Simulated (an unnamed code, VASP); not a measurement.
# Two plane-wave programs on SnS2

```
Sn S
1.0
     3.55093    0.00000    0.00000
    -1.77547    3.07520    0.00000
     0.00000    0.00000    6.09498
Sn S
1 2
Direct
  0.00000 0.00000 0.00000
  0.33333 0.66667 0.24650
  0.66667 0.33333 0.75350
```

Change from the starting cell: epitaxial_xy strain -3.0%.

Alike in both runs: task single point; functional r2SCAN; k mesh 12 × 12 × 4; non-collinear spin, spin-orbit coupling.

|  | VASP | unnamed code |
| --- | --- | --- |
| version | VASP 6.6.1 | unnamed code |
| potentials or method | VASP PAW PBE potentials, release 64 (Sn_d, S) | plane waves, PAW |
| plane-wave cutoff (eV) | 550 | 500 |
| occupations | gaussian, width 0.01 eV | fixed |
| valence electrons in the cell | 26 | 26 |

|  | VASP | unnamed code | unnamed code less VASP |
| --- | --- | --- | --- |
| pressure (GPa) | 4.5 | 4.6 | +0.03 |
| traceless stress, the component that is largest in VASP (GPa) | -3.76 | -3.73 | +0.024 |
| rms of the force components (eV/Å) | 0.021 | 0.021 | 0.0000 |

VASP's potentials were made for PBE, not for r2SCAN. Atom by atom the forces differ by 0.000 eV/Å (rms over components).

Time and hardware:

|  | VASP | unnamed code |
| --- | --- | --- |
| wall time | not given | 22 s |
| run on | 1 core | 2 threads |
| processor | virtual AMD Turin | AMD EPYC 7R13 (Zen 3) |
| GPUs | none | 1 NVIDIA H100 GPU |
| launch command | `mpirun -np 1 vasp_ncl > vasp.out` | not recorded |

Each run was timed once on a host shared with other jobs, which can slow it. A run may also have computed things that aren't shown. The unnamed code was a development build. These times show the scale of the cost.
